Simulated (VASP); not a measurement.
In3Se:

```
In Se
1.0
     4.79373   -0.00104    0.00355
    -0.00104    4.80272   -0.01677
     0.00355   -0.01677    4.77429
In Se
3 1
Direct
  0.99830 0.50594 0.49040
  0.49168 0.99627 0.49233
  0.49981 0.49805 0.99648
  0.99399 0.99647 0.98962
```

Program: VASP 6.6.1. Alike in all runs: task single point; level PBEsol; potentials or basis VASP PAW PBE potentials, release 64 (In_d, Se); no spin polarisation; cell as given; cutoff (eV) 520; smearing gaussian 0.1 eV. Hardware: 1 thread of Intel(R) Xeon(R) Platinum 8259CL CPU @ 2.50GHz (Skylake/Cascade Lake), with other jobs on the host.

Q: Order these runs on this cell by their wall time, lowest first.
A. k mesh 1 × 1 × 1
B. k mesh 2 × 2 × 2
C. k mesh 4 × 4 × 4

A: A (15 s), B (38 s), C (110 s).

Caveats: some runs use coarse meshes.
